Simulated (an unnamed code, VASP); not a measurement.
H3C2ClF4 in VASP and in the unnamed code

```
CELL_PARAMETERS angstrom
8.36631 0.00000 0.00000
0.00000 8.36631 0.00000
0.00000 0.00000 8.36631
ATOMIC_POSITIONS crystal
C 0.95653 0.79923 0.56903
C 0.62522 0.00821 0.74361
C 0.25597 0.76167 0.04610
C 0.97772 0.28200 0.51754
C 0.55803 0.59425 0.35491
C 0.63744 0.53024 0.81251
C 0.05729 0.26019 0.01613
C 0.62639 0.12084 0.23804
Cl 0.02064 0.94293 0.71198
Cl 0.41594 0.97236 0.73116
Cl 0.17391 0.70298 0.23241
Cl 0.11815 0.39426 0.63078
H 0.82510 0.79343 0.57168
H 0.99865 0.83665 0.45011
H 0.00875 0.68174 0.60001
H 0.67289 0.02233 0.62210
H 0.64563 0.11793 0.81277
H 0.68348 0.90648 0.80271
H 0.34083 0.86021 0.06625
H 0.31795 0.65809 0.99347
H 0.15902 0.80170 0.96647
H 0.91717 0.36334 0.43404
H 0.04389 0.18864 0.45273
H 0.89209 0.22748 0.60192
F 0.70585 0.55714 0.39940
F 0.53234 0.74638 0.38602
F 0.54367 0.56846 0.19988
F 0.45598 0.50454 0.43302
F 0.73238 0.60770 0.91204
F 0.52801 0.45141 0.89373
F 0.56726 0.63375 0.71661
F 0.72275 0.42859 0.72698
F 0.13425 0.39729 0.00737
F 0.01547 0.23214 0.16673
F 0.92621 0.26625 0.92727
F 0.15036 0.14365 0.96617
F 0.63462 0.20942 0.36861
F 0.65114 0.21189 0.11167
F 0.73682 0.00854 0.24452
F 0.48403 0.05477 0.22832
```

Alike in both runs: functional LDA; k mesh 1 × 1 × 1; occupations fermi-dirac, width 0.02 eV; no spin polarisation.

The unnamed code relaxed the structure, and its values are those at the end. VASP's run is a single point on that final structure, the one shown.

```csv
,VASP,unnamed code
version,VASP 6.6.1,unnamed code
potentials or method,"VASP PAW LDA potentials, release 64 (C_h, Cl, H_h, F_h)","scalar-relativistic, plane waves, PAW"
plane-wave cutoff (eV),1010,420
valence electrons in the cell,184,184
```

|  | VASP | unnamed code | unnamed code less VASP |
| --- | --- | --- | --- |
| rms of the force components (eV/Å) | 0.073 | 0.061 | -0.0117 |

LDA's correlation is that of Perdew and Zunger in VASP and of Perdew and Wang (1992) in the unnamed code.

Time and hardware:

- unnamed code: 56 s of wall time on 1 thread of an Arm Neoverse V1, started by `dft run input.yaml --threads 1 --pin off --max-ram 3072MiB --backend cpu --events-out ev --progress --plain --runs-dir out`.

Each run was timed once on a host shared with other jobs, which can slow it. The unnamed code's time covers its whole relaxation, of 12 steps. The unnamed code was a development build. These times show the scale of the cost.
